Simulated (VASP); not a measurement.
# KCd2P2 (P-3m1) in VASP: a series of runs

KCd2P2 is run at these levels: PBE; tasks: single point, relaxation of cell and atoms.

Everything below comes from runs of VASP 6.6.1. Logs are shortened: lines on timing, memory, paths and dates and some standing lists are left out, and cuts for length are marked.

## (1) The cell of the first run

Symmetry: P-3m1, No. 164, trigonal system. The conventional cell has a = 4.348 Å, b = 4.348 Å, c = 8.034 Å, α = 90.00°, β = 90.00°, γ = 120.00°. K (site symmetry -3m) has 6 P at 3.38 Å and 6 Cd at 3.90 Å and 6 K at 4.35 Å within 4.4 Å. Within 3.4 Å of Cd (site symmetry 3m) lie 4 P at 2.61 to 2.79 Å and 3 Cd at 3.24 Å. P (site symmetry 3m) has 4 Cd at 2.61 to 2.79 Å and 3 K at 3.38 Å within 3.4 Å.

The cell was generated, and may not be a known phase.

## (2) Single point, PBE

File INCAR:

```
PREC     = Accurate       # precision mode
ENCUT    = 500            # plane-wave cutoff, eV
EDIFF    = 1E-6           # SCF threshold, eV
ISMEAR   = 0              # smearing method
SIGMA    = 0.1            # smearing width, eV
LREAL    = F              # projectors in reciprocal space
LASPH    = T              # aspherical terms in the spheres
NELM     = 120            # most SCF steps
ALGO     = Normal         # electronic algorithm
ISIF     = 2              # what is computed and relaxed
LWAVE    = F              # write WAVECAR
LCHARG   = F              # write CHGCAR
GGA      = PE             # functional
NBANDS   = 30             # bands
GGA_COMPAT= F
```

File KPOINTS:

```
Automatic mesh
0
Gamma
  6 6 2
```

File POSCAR:

```
KCd2P2
1.0
    4.3477178704      0.0000000028      0.0000000000
   -2.1738589376      3.7652341229      0.0000000000
    0.0000000000      0.0000000000      8.0341183422
K Cd P
1 2 2
Direct
    0.0000000000      0.0000000000      0.0000000000
    0.3333333333      0.6666666667      0.6279753434
    0.6666666667      0.3333333333      0.3720246566
    0.3333333333      0.6666666667      0.2809168628
    0.6666666667      0.3333333333      0.7190831372
```

Potentials or basis: VASP PAW PBE potentials, release 64 (K_sv, Cd, P).

Launch:

```console
> cat potpaw_PBE.64/K_sv/POTCAR potpaw_PBE.64/Cd/POTCAR potpaw_PBE.64/P/POTCAR > POTCAR
> mpirun -np 1 vasp_std > vasp.out
```

OUTCAR:

```text
PREC = Accurate
   ENCUT = 500
   EDIFF = 1E-6
   ISMEAR = 0
   LREAL = F
   LASPH = T
   NELM = 120
   ISIF = 2
   GGA = PE

 ion  position               nearest neighbor table
   1  0.000  0.000  0.000-   4 3.38   5 3.38   5 3.38   4 3.38   5 3.38   4 3.38
   2  0.333  0.667  0.628-   5 2.61   5 2.61   5 2.61   4 2.79   3 3.24   3 3.24   3 3.24
   3  0.667  0.333  0.372-   4 2.61   4 2.61   4 2.61   5 2.79   2 3.24   2 3.24   2 3.24
   4  0.333  0.667  0.281-   3 2.61   3 2.61   3 2.61   2 2.79   1 3.38   1 3.38   1 3.38
   5  0.667  0.333  0.719-   2 2.61   2 2.61   2 2.61   3 2.79   1 3.38   1 3.38   1 3.38

  LATTYP: Found a hexagonal cell.
 ALAT       =     4.3477178704
 C/A-ratio  =     1.8478932124

  Lattice vectors:

 A1 = (   4.3477178704,   0.0000000028,   0.0000000000)
 A2 = (  -2.1738589376,   3.7652341229,   0.0000000000)
 A3 = (   0.0000000000,   0.0000000000,   8.0341183422)

Analysis of symmetry for initial positions (statically):
=====================================================================
 Subroutine PRICEL returns:
 Original cell was already a primitive cell.

 Routine SETGRP: Setting up the symmetry group for a
 hexagonal supercell.

 Subroutine GETGRP returns: Found 12 space group operations
 (whereof 12 operations were pure point group operations)
 out of a pool of 24 trial point group operations.

The static configuration has the point symmetry D_3d.

Analysis of symmetry for dynamics (positions and initial velocities):
=====================================================================
 Subroutine PRICEL returns:
 Original cell was already a primitive cell.

 Routine SETGRP: Setting up the symmetry group for a
 hexagonal supercell.

 Subroutine GETGRP returns: Found 12 space group operations
 (whereof 12 operations were pure point group operations)
 out of a pool of 24 trial point group operations.

The dynamic configuration has the point symmetry D_3d.

 Subroutine INISYM returns: Found 12 space group operations
 (whereof 12 operations are pure point group operations),
 and found     1 'primitive' translations

----------------------------------------------------------------------------------------

                                     Primitive cell

  volume of cell :     131.5199

  direct lattice vectors                    reciprocal lattice vectors
     4.347717870  0.000000003  0.000000000     0.230005725  0.132793867  0.000000000
    -2.173858938  3.765234123  0.000000000    -0.000000000  0.265587734  0.000000000
     0.000000000  0.000000000  8.034118342     0.000000000  0.000000000  0.124469165

  length of vectors
     4.347717870  4.347717870  8.034118342     0.265587734  0.265587734  0.124469165

  position of ions in fractional coordinates (direct lattice)
     0.000000000  0.000000000  0.000000000
     0.333333333  0.666666667  0.627975343
     0.666666667  0.333333333  0.372024657
     0.333333333  0.666666667  0.280916863
     0.666666667  0.333333333  0.719083137

  ion indices of the primitive-cell ions
   primitive index   ion index
                 1           1
                 2           2
                 3           3
                 4           4
                 5           5

----------------------------------------------------------------------------------------

 KPOINTS: Automatic mesh

Automatic generation of k-mesh.
 Grid dimensions read from file:
 generate k-points for:    6    6    2

 Generating k-lattice:

  Cartesian coordinates                     Fractional coordinates (reciprocal lattice)
     0.038334287  0.022132311  0.000000000     0.166666667 -0.000000000  0.000000000
    -0.000000000  0.044264622  0.000000000    -0.000000000  0.166666667  0.000000000
     0.000000000  0.000000000  0.062234582     0.000000000  0.000000000  0.500000000

  Length of vectors
     0.044264622  0.044264622  0.062234582

  Shift w.r.t. Gamma in fractional coordinates (k-lattice)
     0.000000000  0.000000000  0.000000000

 Subroutine IBZKPT returns following result:
 ===========================================

 Found     14 irreducible k-points:

 Following reciprocal coordinates:
            Coordinates               Weight
  0.000000  0.000000  0.000000      1.000000
  0.166667  0.000000  0.000000      6.000000
  0.333333  0.000000  0.000000      6.000000
  0.500000  0.000000  0.000000      3.000000
  0.166667  0.166667  0.000000      6.000000
  0.333333  0.166667  0.000000     12.000000
  0.333333  0.333333  0.000000      2.000000
  0.000000  0.000000  0.500000      1.000000
  0.166667  0.000000  0.500000      6.000000
  0.333333  0.000000  0.500000      6.000000
  0.500000  0.000000  0.500000      3.000000
  0.166667  0.166667  0.500000      6.000000
  0.333333  0.166667  0.500000     12.000000
  0.333333  0.333333  0.500000      2.000000
   k-points           NKPTS =     14   k-points in BZ     NKDIM =     14   number of bands    NBANDS=     30
   number of dos      NEDOS =    301   number of ions     NIONS =      5
   total plane-waves  NPLWV =  61440
   dimension x,y,z NGX =    32 NGY =   32 NGZ =   60
   dimension x,y,z NGXF=    64 NGYF=   64 NGZF=  120
   ions per type =               1   2   2
   NGX,Y,Z   is equivalent  to a cutoff of  12.24, 12.24, 12.42 a.u.
   NGXF,Y,Z  is equivalent  to a cutoff of  24.47, 24.47, 24.83 a.u.
 SYSTEM =  unknown system
   PREC   = accura    normal or accurate (medium, high low for compatibility)
   ISTART =      0    job   : 0-new  1-cont  2-samecut
   ICHARG =      2    charge: 1-file 2-atom 10-const
   ISPIN  =      1    spin polarized calculation?
   LNONCOLLINEAR =      F non collinear calculations
   LSORBIT =      F    spin-orbit coupling
   LASPH  =      T    aspherical Exc in radial PAW
   ENCUT  =  500.0 eV  36.75 Ry    6.06 a.u.   7.93  7.93 14.65*2*pi/ulx,y,z
   NELM   =    120;   NELMIN=  2; NELMDL= -5     # of ELM steps
   EDIFF  = 0.1E-05   stopping-criterion for ELM
   LREAL  =      F    real-space projection
   EDIFFG = 0.1E-04   stopping-criterion for IOM
   NSW    =      0    number of steps for IOM
   IBRION =     -1    ionic relax: 0-MD 1-quasi-New 2-CG
   NFREE  =      0    steps in history (QN), initial steepest desc. (CG)
   ISIF   =      2    stress and relaxation
   ISYM   =      2    0-nonsym 1-usesym 2-fastsym
   POTIM  = 0.5000    time-step for ionic-motion
   TEBEG  =    0.0;   TEEND  =   0.0 temperature during run
   PSTRESS=    0.0 pullay stress
   NELECT =      43.0000    total number of electrons
   NUPDOWN=      -1.0000    fix difference up-down
   EMIN   =  10.00;   EMAX   =-10.00  energy-range for DOS
   EFERMI =   0.00;   METHOD = LEGACY
   ISMEAR =     0;   SIGMA  =   0.10  broadening in eV -4-tet -1-fermi 0-gaus
   EFERMI_NEDOS =   21; number of points for ismear=-14 and -15
   IALGO  =     38    algorithm
   IMIX   =      4    mixing-type and parameters
     AMIX     =   0.40;   BMIX     =  1.00
     AMIX_MAG =   1.60;   BMIX_MAG =  1.00
  volume/ion in A,a.u.               =      26.30       177.51
  Fermi-wavevector in a.u.,A,eV,Ry     =   1.127804  2.131241 17.305833  1.271943
  Thomas-Fermi vector in A             =   2.264492
   LORBIT       =      0    0 simple, 1 ext, 2 COOP (PROOUT), +10 PAW based schemes
   GGA     = PE    functional components
   LHFCALC =     F    Hartree Fock is set to
   AEXX    =    0.0000 exact exchange contribution
   IVDW    =     0    specifies the selected vdW correction
   LEPSILON=     F    determine dielectric tensor
   LRPA    =     F    only Hartree local field effects (RPA)
 non-spin polarized calculation
 Gauss-broadening in eV      SIGMA  =   0.10
  energy-cutoff  :      500.00
  volume of cell :      131.52
 maximum number of plane-waves:      3402
 NGX is ok and might be reduce to    32

 number of electron      42.9999996 magnetization

 Free energy of the ion-electron system (eV)
  ---------------------------------------------------
  ext. energy  EPLUGINS =         0.00000000
  ---------------------------------------------------
  free energy    TOTEN  =       -14.20135390 eV

  energy without entropy =      -14.18894357  energy(sigma->0) =      -14.19514873

 E-fermi :   1.4933     XC(G=0):  -8.9649

 val. band max:        1.4734526389   @ k =   0.3333   0.0000   0.5000
 cond. band min:       1.5074937613   @ k =   0.0000   0.0000   0.0000
 fundamental gap:      0.0340411224
 Fermi energy:         1.4932619658

 k-point     1 :       0.0000    0.0000    0.0000
  band No.  band energies     occupation
      1     -28.1907      2.00000
      2     -11.7467      2.00000
      3     -11.6610      2.00000
      4     -11.6610      2.00000
      5      -8.6081      2.00000
      6      -8.2561      2.00000
[... 22 lines left out ...]
     29       7.1168      0.00000
     30       8.0272      0.00000

 k-point     2 :       0.1667    0.0000    0.0000
  band No.  band energies     occupation
      1     -28.1886      2.00000
      2     -11.7326      2.00000
      3     -11.6993      2.00000
      4     -11.6686      2.00000
      5      -8.4850      2.00000
      6      -8.2184      2.00000
[... 22 lines left out ...]
     29       7.3286      0.00000
     30       7.7639      0.00000

 k-point     3 :       0.3333    0.0000    0.0000
  band No.  band energies     occupation
      1     -28.1845      2.00000
      2     -11.7738      2.00000
      3     -11.7036      2.00000
      4     -11.6838      2.00000
      5      -8.2573      2.00000
      6      -8.1567      2.00000
[... 22 lines left out ...]
     29       7.8153      0.00000
     30       8.7215      0.00000

 k-point     4 :       0.5000    0.0000    0.0000
  band No.  band energies     occupation
      1     -28.1825      2.00000
      2     -11.8093      2.00000
      3     -11.6913      2.00000
      4     -11.6895      2.00000
      5      -8.1541      2.00000
      6      -8.1382      2.00000
[... 286 lines left out ...]
     29       7.7267      0.00000
     30       8.8120      0.00000

 k-point    13 :       0.3333    0.1667    0.5000
  band No.  band energies     occupation
      1     -28.1825      2.00000
      2     -11.7887      2.00000
      3     -11.7116      2.00000
      4     -11.6899      2.00000
      5      -8.1690      2.00000
      6      -8.1207      2.00000
[... 22 lines left out ...]
     29       8.4997      0.00000
     30       8.8912      0.00000

 k-point    14 :       0.3333    0.3333    0.5000
  band No.  band energies     occupation
      1     -28.1814      2.00000
      2     -11.7609      2.00000
      3     -11.7609      2.00000
      4     -11.6834      2.00000
      5      -8.1162      2.00000
      6      -8.1162      2.00000
[... 22 lines left out ...]
     29       8.7044      0.00000
     30       9.0426      0.00000

------------------------ aborting loop because EDIFF is reached ----------------------------------------

  FORCE on cell =-STRESS in cart. coord.  units (eV):
  Direction    XX          YY          ZZ          XY          YZ          ZX
  --------------------------------------------------------------------------------------
  -------------------------------------------------------------------------------------
  Total        0.0558467      0.0558467      0.1066467      0.0000000      0.0000000     -0.0000000
  in kB        0.6803247      0.6803247      1.2991718      0.0000000      0.0000000     -0.0000000
  external PRESSURE =       0.8866071 kB  Pullay stress =       0.0000000 kB

 VOLUME and BASIS-vectors are now :
 -----------------------------------------------------------------------------
  energy-cutoff  :      500.00
  volume of cell :      131.52
      direct lattice vectors                 reciprocal lattice vectors
     4.347717870  0.000000003  0.000000000     0.230005725  0.132793867  0.000000000
    -2.173858938  3.765234123  0.000000000    -0.000000000  0.265587734  0.000000000
     0.000000000  0.000000000  8.034118342     0.000000000  0.000000000  0.124469165

 POSITION                                       TOTAL-FORCE (eV/Angst)
 -----------------------------------------------------------------------------------
      0.00000      0.00000      0.00000         0.000000     -0.000000      0.000000
     -0.00000      2.51016      5.04523         0.000000     -0.000000     -0.001536
      2.17386      1.25508      2.98889        -0.000000      0.000000      0.001536
     -0.00000      2.51016      2.25692         0.000000     -0.000000     -0.004956
      2.17386      1.25508      5.77720         0.000000      0.000000      0.004956
 -----------------------------------------------------------------------------------
    total drift:                               -0.000000      0.000000     -0.000000

  FREE ENERGIE OF THE ION-ELECTRON SYSTEM (eV)
  ---------------------------------------------------
  free  energy   TOTEN  =       -14.2013538981 eV

  energy  without entropy=      -14.1889435676  energy(sigma->0) =      -14.19514873
```

It took 75 s on 1 thread of AMD EPYC 7R43 (Zen 3), shared host; peak memory 0.21 GiB.

What came out:

| Item | Value |
| --- | --- |
| Free energy | -14.2014 eV |
| Pressure | 0.1 GPa |
| Largest force | 0.005 eV/Å |
| Band gap on the k mesh | zero (an odd number of electrons rules out a gap without spin polarisation) |

Forces on the atoms (eV/Å):
```
K    0.000  0.000  0.000
Cd   0.000  0.000 -0.002
Cd   0.000  0.000  0.002
P    0.000  0.000 -0.005
P    0.000  0.000  0.005
```

Caveat: the k points lie up to 0.39 Å⁻¹ apart, too coarse for converged energies and pressures of a metal.

## (3) Single point, PBE

This run uses another cell than the first one, of 27.89 Å³/atom.

File INCAR:

```
SYSTEM = KCd2P2
ALGO = Normal
EDIFF = 1E-6
ENCUT = 500
GGA = PE
GGA_COMPAT = .False.
ISIF = 2
ISMEAR = 0
LASPH = .True.
LCHARG = .False.
LREAL = .False.
LWAVE = .False.
NBANDS = 30
NELM = 120
PREC = Accurate
SIGMA = 0.1
```

File KPOINTS:

```
k-points
0
Gamma
  6 6 2
  0 0 0
```

File POSCAR:

```
KCd2P2
1.0
    4.5259615500      0.0000000000      0.0000000000
   -2.2629807800      3.9195976800      0.0000000000
    0.0000000000      0.0000000000      7.8618988100
K Cd P
1 2 2
Direct
    0.0000000000      0.0000000000      0.0000000000
    0.3333333300      0.6666666700      0.6383000000
    0.6666666700      0.3333333300      0.3617000000
    0.3333333300      0.6666666700      0.2684000100
    0.6666666700      0.3333333300      0.7315999900
```

Potentials or basis: VASP PAW PBE potentials, release 64 (K_sv, Cd, P).

Launch:

```console
> cat potpaw_PBE.64/K_sv/POTCAR potpaw_PBE.64/Cd/POTCAR potpaw_PBE.64/P/POTCAR > POTCAR
> mpirun -np 1 vasp_std > vasp.out
```

It took 88 s on 1 thread of AMD EPYC 7R43 (Zen 3), shared host; peak memory 0.24 GiB.

The run converged. Its results:

```yaml
Free_energy: -14.0054 eV
Pressure: -3.1 GPa
Largest_force: 0.614 eV/Å
Band_gap_on_the_k_mesh: zero (an odd number of electrons rules out a gap without spin polarisation)
```

Forces on the atoms (eV/Å):
```
K    0.000  0.000  0.000
Cd   0.000  0.000 -0.135
Cd   0.000  0.000  0.135
P    0.000  0.000  0.614
P    0.000  0.000 -0.614
```

Stress tensor (GPa, compression positive):
```
-3.74  0.00  0.00
 0.00 -3.74  0.00
 0.00  0.00 -1.91
```

Levels at points of the mesh, in eV from the Fermi level:
```tsv
k point	band 18	band 19	band 20	band 21	band 22	band 23	band 24	band 25	band 26	band 27
(0.00, 0.00, 0.00)	-0.07	-0.07	0.54	0.59	0.59	1.32	1.36	4.49	4.92	4.92
(0.50, 0.00, 0.00)	-3.04	-1.28	-1.05	-0.46	-0.28	2.47	3.27	3.96	5.42	6.15
(0.00, 0.00, 0.50)	-0.47	0.07	0.07	0.40	0.40	1.45	2.17	4.85	5.00	5.00
(0.50, 0.00, 0.50)	-3.28	-1.09	-1.08	-0.22	-0.06	2.80	2.97	3.57	3.57	6.12
```

Caveat: the k points lie up to 0.40 Å⁻¹ apart, too coarse for converged energies and pressures of a metal.

(Continued in part 2 of 2.)

The gap in the log of VASP goes by the Fermi energy; the results here count the filled bands.